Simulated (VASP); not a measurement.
# Zr3WS2 (an interface model) in VASP: single point with PBEsol+D4

Aim: the single point of Zr3WS2 (an interface model) with PBEsol+D4.

Everything below comes from runs of VASP 6.6.1. Logs are shortened: lines on timing, memory, paths and dates and some standing lists are left out, and cuts for length are marked.

### Step 1. The cell of the first run

The cell holds layers of an interface, 6 atoms: a = 3.131 Å, b = 3.131 Å, c = 25.131 Å, α = 90.00°, β = 90.00°, γ = 120.00°.

### Step 2. Single point, PBEsol+D4

The input, INCAR:

```
SYSTEM = Zr3WS2
PREC     = Accurate       ! precision mode
ENCUT    = 400            ! plane-wave cutoff, eV
EDIFF    = 1E-6           ! SCF threshold, eV
ISMEAR   = 1              ! smearing method
SIGMA    = 0.1            ! smearing width, eV
LREAL    = .False.        ! projectors in reciprocal space
LASPH    = .True.         ! aspherical terms in the spheres
NELM     = 120            ! most SCF steps
ALGO     = Normal         ! electronic algorithm
ISIF     = 2              ! what is computed and relaxed
LWAVE    = .False.        ! write WAVECAR
LCHARG   = .False.        ! write CHGCAR
LDIPOL   = .True.       
IDIPOL   = 3            
DIPOL    = 0.5 0.5 0.514
GGA      = PS             ! functional
IVDW     = 13             ! dispersion correction
NBANDS   = 40             ! bands
GGA_COMPAT= .False.      
NELMDL   = -8
```

The input, KPOINTS:

```
Automatic mesh
0
Gamma
  8 8 1
  0 0 0
```

The input, POSCAR:

```
Zr3WS2
1.0
    3.1307379637      0.0000000000      0.0000000000
   -1.5653689818      2.7112986091      0.0000000000
    0.0000000000      0.0000000000     25.1312758846
Zr S W
3 2 1
Direct
    0.3333333333      0.6666666667      0.2785373903
    0.6666666667      0.3333333333      0.3770761702
    0.3333333333      0.6666666667      0.4811976212
    0.3333333333      0.6666666667      0.5863283994
    0.3333333333      0.6666666667      0.7125512803
    1.0000000000      0.0000000000      0.6502542544
```

Potentials or basis: VASP PAW PBE potentials, release 64 (Zr_sv, S, W_sv).

Command:

```bash
$ cat potpaw_PBE.64/Zr_sv/POTCAR potpaw_PBE.64/S/POTCAR potpaw_PBE.64/W_sv/POTCAR > POTCAR
$ mpirun -np 1 vasp_std > vasp.out
```

OUTCAR:

```text
SYSTEM = Zr3WS2
   PREC = Accurate
   ENCUT = 400
   EDIFF = 1E-6
   ISMEAR = 1
   LREAL = .False.
   LASPH = .True.
   NELM = 120
   ISIF = 2
   GGA = PS
   IVDW = 13
   NELMDL = -8

 ion  position               nearest neighbor table
   1  0.333  0.667  0.279-   2 3.07   2 3.07   2 3.07
   2  0.667  0.333  0.377-   1 3.07   1 3.07   1 3.07   3 3.18   3 3.18   3 3.18
   3  0.333  0.667  0.481-   4 2.64   2 3.18   2 3.18   2 3.18
   4  0.333  0.667  0.586-   6 2.42   6 2.42   6 2.42   3 2.64
   5  0.333  0.667  0.713-   6 2.39   6 2.39   6 2.39
   6  0.000  0.000  0.650-   5 2.39   5 2.39   5 2.39   4 2.42   4 2.42   4 2.42

  LATTYP: Found a hexagonal cell.
 ALAT       =     3.1307379637
 C/A-ratio  =     8.0272690260

  Lattice vectors:

 A1 = (   3.1307379637,   0.0000000000,   0.0000000000)
 A2 = (  -1.5653689818,   2.7112986091,   0.0000000000)
 A3 = (   0.0000000000,   0.0000000000,  25.1312758846)

Analysis of symmetry for initial positions (statically):
=====================================================================
 Subroutine PRICEL returns:
 Original cell was already a primitive cell.

 Routine SETGRP: Setting up the symmetry group for a
 hexagonal supercell.

 Subroutine GETGRP returns: Found  6 space group operations
 (whereof  6 operations were pure point group operations)
 out of a pool of 24 trial point group operations.

The static configuration has the point symmetry C_3v.

Analysis of symmetry for dynamics (positions and initial velocities):
=====================================================================
 Subroutine PRICEL returns:
 Original cell was already a primitive cell.

 Routine SETGRP: Setting up the symmetry group for a
 hexagonal supercell.

 Subroutine GETGRP returns: Found  6 space group operations
 (whereof  6 operations were pure point group operations)
 out of a pool of 24 trial point group operations.

The dynamic configuration has the point symmetry C_3v.

 Subroutine INISYM returns: Found  6 space group operations
 (whereof  6 operations are pure point group operations),
 and found     1 'primitive' translations

----------------------------------------------------------------------------------------

                                     Primitive cell

  volume of cell :     213.3235

  direct lattice vectors                    reciprocal lattice vectors
     3.130737964  0.000000000  0.000000000     0.319413509  0.184413476  0.000000000
    -1.565368982  2.711298609  0.000000000     0.000000000  0.368826951  0.000000000
     0.000000000  0.000000000 25.131275885     0.000000000  0.000000000  0.039791056

  length of vectors
     3.130737964  3.130737964 25.131275885     0.368826951  0.368826951  0.039791056

  position of ions in fractional coordinates (direct lattice)
     0.333333333  0.666666667  0.278537390
     0.666666667  0.333333333  0.377076170
     0.333333333  0.666666667  0.481197621
     0.333333333  0.666666667  0.586328399
     0.333333333  0.666666667  0.712551280
     0.000000000  0.000000000  0.650254254

  ion indices of the primitive-cell ions
   primitive index   ion index
                 1           1
                 2           2
                 3           3
                 4           4
                 5           5
                 6           6

----------------------------------------------------------------------------------------

 KPOINTS: Automatic mesh

Automatic generation of k-mesh.
 Grid dimensions read from file:
 generate k-points for:    8    8    1

 Generating k-lattice:

  Cartesian coordinates                     Fractional coordinates (reciprocal lattice)
     0.039926689  0.023051684  0.000000000     0.125000000 -0.000000000  0.000000000
     0.000000000  0.046103369  0.000000000     0.000000000  0.125000000  0.000000000
     0.000000000  0.000000000  0.039791056     0.000000000  0.000000000  1.000000000

  Length of vectors
     0.046103369  0.046103369  0.039791056

  Shift w.r.t. Gamma in fractional coordinates (k-lattice)
     0.000000000  0.000000000  0.000000000

 Subroutine IBZKPT returns following result:
 ===========================================

 Found     10 irreducible k-points:

 Following reciprocal coordinates:
            Coordinates               Weight
  0.000000  0.000000  0.000000      1.000000
  0.125000  0.000000  0.000000      6.000000
  0.250000  0.000000  0.000000      6.000000
  0.375000  0.000000  0.000000      6.000000
  0.500000  0.000000  0.000000      3.000000
  0.125000  0.125000  0.000000      6.000000
  0.250000  0.125000  0.000000     12.000000
  0.375000  0.125000  0.000000     12.000000
  0.250000  0.250000  0.000000      6.000000
  0.375000  0.250000  0.000000      6.000000
   k-points           NKPTS =     10   k-points in BZ     NKDIM =     10   number of bands    NBANDS=     40
   number of dos      NEDOS =    301   number of ions     NIONS =      6
   total plane-waves  NPLWV =  67200
   dimension x,y,z NGX =    20 NGY =   20 NGZ =  168
   dimension x,y,z NGXF=    40 NGYF=   40 NGZF=  336
   ions per type =               3   2   1
   NGX,Y,Z   is equivalent  to a cutoff of  10.62, 10.62, 11.11 a.u.
   NGXF,Y,Z  is equivalent  to a cutoff of  21.24, 21.24, 22.23 a.u.
 SYSTEM =  Zr3WS2
   PREC   = accura    normal or accurate (medium, high low for compatibility)
   ISTART =      0    job   : 0-new  1-cont  2-samecut
   ICHARG =      2    charge: 1-file 2-atom 10-const
   ISPIN  =      1    spin polarized calculation?
   LNONCOLLINEAR =      F non collinear calculations
   LSORBIT =      F    spin-orbit coupling
   LASPH  =      T    aspherical Exc in radial PAW
   ENCUT  =  400.0 eV  29.40 Ry    5.42 a.u.   5.11  5.11 40.98*2*pi/ulx,y,z
   NELM   =    120;   NELMIN=  2; NELMDL= -8     # of ELM steps
   EDIFF  = 0.1E-05   stopping-criterion for ELM
   LREAL  =      F    real-space projection
   EDIFFG = 0.1E-04   stopping-criterion for IOM
   NSW    =      0    number of steps for IOM
   IBRION =     -1    ionic relax: 0-MD 1-quasi-New 2-CG
   NFREE  =      0    steps in history (QN), initial steepest desc. (CG)
   ISIF   =      2    stress and relaxation
   ISYM   =      2    0-nonsym 1-usesym 2-fastsym
   POTIM  = 0.5000    time-step for ionic-motion
   TEBEG  =    0.0;   TEEND  =   0.0 temperature during run
   PSTRESS=    0.0 pullay stress
   NELECT =      62.0000    total number of electrons
   NUPDOWN=      -1.0000    fix difference up-down
   EMIN   =  10.00;   EMAX   =-10.00  energy-range for DOS
   EFERMI =   0.00;   METHOD = LEGACY
   ISMEAR =     1;   SIGMA  =   0.10  broadening in eV -4-tet -1-fermi 0-gaus
   EFERMI_NEDOS =   21; number of points for ismear=-14 and -15
   IALGO  =     38    algorithm
   IMIX   =      4    mixing-type and parameters
     AMIX     =   0.40;   BMIX     =  1.00
     AMIX_MAG =   1.60;   BMIX_MAG =  1.00
  volume/ion in A,a.u.               =      35.55       239.93
  Fermi-wavevector in a.u.,A,eV,Ry     =   1.084408  2.049233 15.999631  1.175940
  Thomas-Fermi vector in A             =   2.220497
   LORBIT       =      0    0 simple, 1 ext, 2 COOP (PROOUT), +10 PAW based schemes
   GGA     = PS    functional components
   LHFCALC =     F    Hartree Fock is set to
   AEXX    =    0.0000 exact exchange contribution
   IVDW    =    13    specifies the selected vdW correction
   LEPSILON=     F    determine dielectric tensor
   LRPA    =     F    only Hartree local field effects (RPA)
 non-spin polarized calculation
 Methfessel and Paxton  Order N= 1 SIGMA  =   0.10
  energy-cutoff  :      400.00
  volume of cell :      213.32
 maximum number of plane-waves:      3898
   NGX = 11   NGY = 11   NGZ = 81

 dipolmoment           0.000000      0.000000     -0.001199 electrons x Angstroem

 number of electron      62.0000011 magnetization

 dipolmoment           0.000000      0.000000      0.006240 electrons x Angstroem

 Free energy of the ion-electron system (eV)
  ---------------------------------------------------
  ext. energy  EPLUGINS =         0.00000000
  ---------------------------------------------------
  free energy    TOTEN  =       -51.27590627 eV

  energy without entropy =      -51.27959250  energy(sigma->0) =      -51.27713501

 E-fermi :   2.9533     XC(G=0):  -6.8529

 val. band max:        2.9517078967   @ k =   0.2500   0.0000   0.0000
 cond. band min:       2.9597534853   @ k =   0.0000   0.0000   0.0000
 fundamental gap:      0.0080455886
 Fermi energy:         2.9533210797

 k-point     1 :       0.0000    0.0000    0.0000
  band No.  band energies     occupation
      1     -72.0740      2.00000
      2     -45.6032      2.00000
      3     -45.5106      2.00000
      4     -45.1812      2.00000
      5     -36.3481      2.00000
      6     -36.1658      2.00000
[... 32 lines left out ...]
     39       4.5661     -0.00000
     40       4.9141     -0.00000

 k-point     2 :       0.1250    0.0000    0.0000
  band No.  band energies     occupation
      1     -72.0708      2.00000
      2     -45.5840      2.00000
      3     -45.4922      2.00000
      4     -45.1646      2.00000
      5     -36.3372      2.00000
      6     -36.2257      2.00000
[... 32 lines left out ...]
     39       4.6189     -0.00000
     40       4.9633      0.00000

 k-point     3 :       0.2500    0.0000    0.0000
  band No.  band energies     occupation
      1     -72.0632      2.00000
      2     -45.5375      2.00000
      3     -45.4473      2.00000
      4     -45.1243      2.00000
      5     -36.3679      2.00000
      6     -36.3107      2.00000
[... 32 lines left out ...]
     39       5.4474      0.00000
     40       5.4629      0.00000

 k-point     4 :       0.3750    0.0000    0.0000
  band No.  band energies     occupation
      1     -72.0556      2.00000
      2     -45.4904      2.00000
      3     -45.4018      2.00000
      4     -45.0837      2.00000
      5     -36.5068      2.00000
      6     -36.2842      2.00000
[... 32 lines left out ...]
     39       5.7043      0.00000
     40       6.3103      0.00000

 k-point     5 :       0.5000    0.0000    0.0000
  band No.  band energies     occupation
      1     -72.0525      2.00000
      2     -45.4707      2.00000
      3     -45.3827      2.00000
      4     -45.0668      2.00000
      5     -36.5633      2.00000
      6     -36.2731      2.00000
[... 32 lines left out ...]
     39       6.0203      0.00000
     40       6.5883      0.00000

 k-point     6 :       0.1250    0.1250    0.0000
  band No.  band energies     occupation
      1     -72.0655      2.00000
      2     -45.5511      2.00000
      3     -45.4605      2.00000
      4     -45.1362      2.00000
      5     -36.3204      2.00000
      6     -36.3182      2.00000
[... 32 lines left out ...]
     39       5.2159      0.00000
     40       5.3678      0.00000

 k-point     7 :       0.2500    0.1250    0.0000
  band No.  band energies     occupation
      1     -72.0579      2.00000
      2     -45.5042      2.00000
      3     -45.4152      2.00000
      4     -45.0956      2.00000
      5     -36.4459      2.00000
      6     -36.2920      2.00000
[... 32 lines left out ...]
     39       5.4645      0.00000
     40       5.6101      0.00000

 k-point     8 :       0.3750    0.1250    0.0000
  band No.  band energies     occupation
      1     -72.0525      2.00000
      2     -45.4708      2.00000
      3     -45.3828      2.00000
      4     -45.0668      2.00000
      5     -36.5327      2.00000
      6     -36.2917      2.00000
[... 32 lines left out ...]
     39       5.9105      0.00000
     40       6.3665      0.00000

 k-point     9 :       0.2500    0.2500    0.0000
  band No.  band energies     occupation
      1     -72.0525      2.00000
      2     -45.4708      2.00000
      3     -45.3828      2.00000
      4     -45.0668      2.00000
      5     -36.4902      2.00000
      6     -36.3357      2.00000
[... 32 lines left out ...]
     39       5.4374      0.00000
     40       6.1836      0.00000

 k-point    10 :       0.3750    0.2500    0.0000
  band No.  band energies     occupation
      1     -72.0503      2.00000
      2     -45.4570      2.00000
      3     -45.3694      2.00000
      4     -45.0548      2.00000
      5     -36.4945      2.00000
      6     -36.3820      2.00000
[... 32 lines left out ...]
     39       5.5679      0.00000
     40       6.5972      0.00000

------------------------ aborting loop because EDIFF is reached ----------------------------------------

 vacuum level on the upper side and lower side of the slab       (xc-potential included)        -0.203        -0.359

  DFT-D4 for vdW energy calculation

  Edisp (eV):   -0.97190

  FORCE on cell =-STRESS in cart. coord.  units (eV):
  Direction    XX          YY          ZZ          XY          YZ          ZX
  --------------------------------------------------------------------------------------
  -------------------------------------------------------------------------------------
  Total      -1.45165    -1.45165    -0.00256    -0.00000     0.00000     0.00000
  in kB     -10.90270   -10.90270    -0.01919    -0.00000     0.00000     0.00000
  external pressure =       -7.27 kB  Pullay stress =        0.00 kB

 VOLUME and BASIS-vectors are now :
 -----------------------------------------------------------------------------
  energy-cutoff  :      400.00
  volume of cell :      213.32
      direct lattice vectors                 reciprocal lattice vectors
     3.130737964  0.000000000  0.000000000     0.319413509  0.184413476  0.000000000
    -1.565368982  2.711298609  0.000000000     0.000000000  0.368826951  0.000000000
     0.000000000  0.000000000 25.131275885     0.000000000  0.000000000  0.039791056

 POSITION                                       TOTAL-FORCE (eV/Angst)
 -----------------------------------------------------------------------------------
     -0.00000      1.80753      7.00000         0.000000     -0.000000     -0.005503
      1.56537      0.90377      9.47641         0.000000     -0.000000      0.006565
     -0.00000      1.80753     12.09311         0.000000     -0.000000     -0.018220
     -0.00000      1.80753     14.73518         0.000000     -0.000000     -0.019373
     -0.00000      1.80753     17.90732         0.000000      0.000000      0.025940
      0.00000      0.00000     16.34172        -0.000000      0.000000      0.010590
 -----------------------------------------------------------------------------------
    total drift:                               -0.000000     -0.000000     -0.000470

  FREE ENERGIE OF THE ION-ELECTRON SYSTEM (eV)
  ---------------------------------------------------
  free  energy   TOTEN  =       -52.2478031394 eV

  energy  without entropy=      -52.2514893649  energy(sigma->0) =      -52.24903188

 vacuum level on the upper side and lower side of the slab         7.275         7.104
```

Wall time 2.2 min (1 thread of Intel Xeon (Emerald Rapids), shared host); peak memory 0.27 GiB.

Results:

```yaml
Free_energy: -52.2478 eV
Largest_force: 0.026 eV/Å
Band_gap_on_the_k_mesh: zero (bands 31 and 32 overlap by 1.19 eV)
Dispersion_energy_per_atom: -0.162 eV
```

Forces on the atoms (eV/Å):
```
Zr   0.000  0.000 -0.006
Zr   0.000  0.000  0.007
Zr   0.000  0.000 -0.018
S    0.000  0.000 -0.019
S    0.000  0.000  0.026
W    0.000  0.000  0.011
```

Caveat: the PAW data sets were made with another functional, which shifts forces and pressure a little; spin-orbit coupling is left out, which moves the levels of the heavy elements.
